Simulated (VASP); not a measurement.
Runs of VASP 6.6.1 on NiO2. The structure is that of space group P-3m1 (No. 164), or close to it. The cells are those of the table. 

```csv
cell,gap on the mesh (eV),pressure (GPa),moment (μB),largest force (eV/Å)
"a = 2.780, b = 2.780, c = 4.587 Å, angles 90.0, 90.0, 120.0°, 3 atoms",0.90,-0.8,0.00,0.16
"a = 2.799, b = 2.799, c = 4.618 Å, angles 90.0, 90.0, 120.0°, 3 atoms",(c),-4.7,0.00,0.44
"a = 2.817, b = 2.817, c = 4.649 Å, angles 90.0, 90.0, 120.0°, 3 atoms",0.86,(b),0.00,0.68
"a = 2.742, b = 2.742, c = 4.524 Å, angles 90.0, 90.0, 120.0°, 3 atoms",0.95,(a),0.00,0.45
```

Alike in all rows: task single point; level PBEsol; potentials or basis VASP PAW PBE potentials, release 64 (Ni_sv_GW, O); spin collinear, ferromagnetic start; k mesh 11 × 11 × 6; cutoff (eV) 700; smearing fermi-dirac 0.05 eV.

Problem. Fill in the values left out.

Solution. (a) 8.6; (b) -8.2; (c) 0.88.

Caveats: the moments typed at the start vanished in this run; the PAW data sets were made with another functional, which shifts forces and pressure a little; the cell stands under tension (at least some runs); the stress differs along the axes, from 5 to 11 GPa (at least some runs).

A k mesh can miss the band edges.

Timing: 4 timed runs behind this (PBEsol single point; inputs of 3 atoms) took 86 s to 3.6 min of wall time each, on one MPI rank of various AMD EPYC and Intel Xeon processors. Launch command: `mpirun -np 1 vasp_std > vasp.out`. The hosts were shared with other jobs.
